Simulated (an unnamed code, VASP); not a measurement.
## TePb in VASP and in the unnamed code

Contents of POSCAR:

```
TePb
1.0
    0.0000000000      3.2013924063      3.2013924063
    3.2013924063      0.0000000000      3.2013924063
    3.2013924063      3.2013924063      0.0000000000
Te Pb
1 1
Direct
    0.5000000000      0.5000000000      0.5000000000
    0.0000000000      0.0000000000      0.0000000000
```

The input INCAR.step1:

```
SYSTEM = TePb
PREC     = Accurate       ! precision mode
ENCUT    = 520            ! plane-wave cutoff, eV
ISMEAR   = 0              ! smearing method
SIGMA    = 0.02           ! smearing width, eV
LREAL    = .False.        ! projectors in reciprocal space
LASPH    = .True.         ! aspherical terms in the spheres
NELM     = 60             ! most SCF steps
NBANDS   = 17             ! bands
GGA      = PE             ! functional
ALGO     = Normal         ! electronic algorithm
EDIFF    = 1E-4           ! SCF threshold, eV
LWAVE    = .True.         ! write WAVECAR
LCHARG   = .False.        ! write CHGCAR
```

INCAR.step2

```
SYSTEM = TePb
PREC     = Accurate       ! precision mode
ENCUT    = 520            ! plane-wave cutoff, eV
EDIFF    = 1E-7           ! SCF threshold, eV
ISMEAR   = 0              ! smearing method
SIGMA    = 0.02           ! smearing width, eV
LREAL    = .False.        ! projectors in reciprocal space
LASPH    = .True.         ! aspherical terms in the spheres
NELM     = 60             ! most SCF steps
ALGO     = Normal         ! electronic algorithm
ISIF     = 2              ! what is computed and relaxed
LWAVE    = .False.        ! write WAVECAR
LCHARG   = .False.        ! write CHGCAR
METAGGA  = R2SCAN         ! meta-GGA
LMIXTAU  = .True.       
NBANDS   = 17             ! bands
ISTART   = 1
```

KPOINTS

```
Automatic mesh
0
Gamma
  8 8 8
  0 0 0
```

Input for the unnamed code:

```yaml
crystal:
  lattice:
    - [0.0, 3.2013924063, 3.2013924063]
    - [3.2013924063, 0.0, 3.2013924063]
    - [3.2013924063, 3.2013924063, 0.0]
  atoms:
    - { symbol: Te, position: [0.5, 0.5, 0.5] }
    - { symbol: Pb, position: [0.0, 0.0, 0.0] }
basis:
  ecutwfc: 500
kpoints:
  mp_grid: { grid: [8, 8, 8] }
hamiltonian:
  xc: r2scan
scf:
  occupations: { method: gaussian, width: 0.02 }
output:
  forces: true
  stress: true
  eigenvalues: true
```

Alike in both runs: task single point; functional r2SCAN; k mesh 8 × 8 × 8; occupations gaussian, width 0.02 eV; no spin polarisation.

|  | VASP | unnamed code |
| --- | --- | --- |
| version | VASP 6.6.1 | unnamed code |
| potentials or method | VASP PAW PBE potentials, release 64 (Te, Pb_d) | scalar-relativistic, plane waves, PAW |
| plane-wave cutoff (eV) | 520 | 500 |
| valence electrons in the cell | 20 | 30 |

|  | VASP | unnamed code | unnamed code less VASP |
| --- | --- | --- | --- |
| gap on the k mesh at the Fermi level (eV) | 0.96 | 0.95 | -0.004 |
| least direct gap on the mesh (eV) | 0.96 | 0.95 | -0.004 |
| pressure (GPa) | 3.0 | 3.0 | 0.00 |

VASP's potentials were made for PBE, not for r2SCAN. VASP's potentials hold 20 valence electrons a cell and the unnamed code's 30, so a difference there can come from the potentials and not from the codes.

Spin-orbit coupling is off throughout.

Cost of the runs:

- unnamed code: 5.8 s of wall time on 1 thread of an Arm Neoverse V2, started by `dft run input.yaml --threads 1 --pin off --max-ram 2560MiB --backend cpu --events-out ev --progress --plain --runs-dir out`.

Each time is that of a single run on a shared host, so it is rough. A run may also have computed things that aren't shown. The unnamed code was a development build. These times show the scale of the cost.
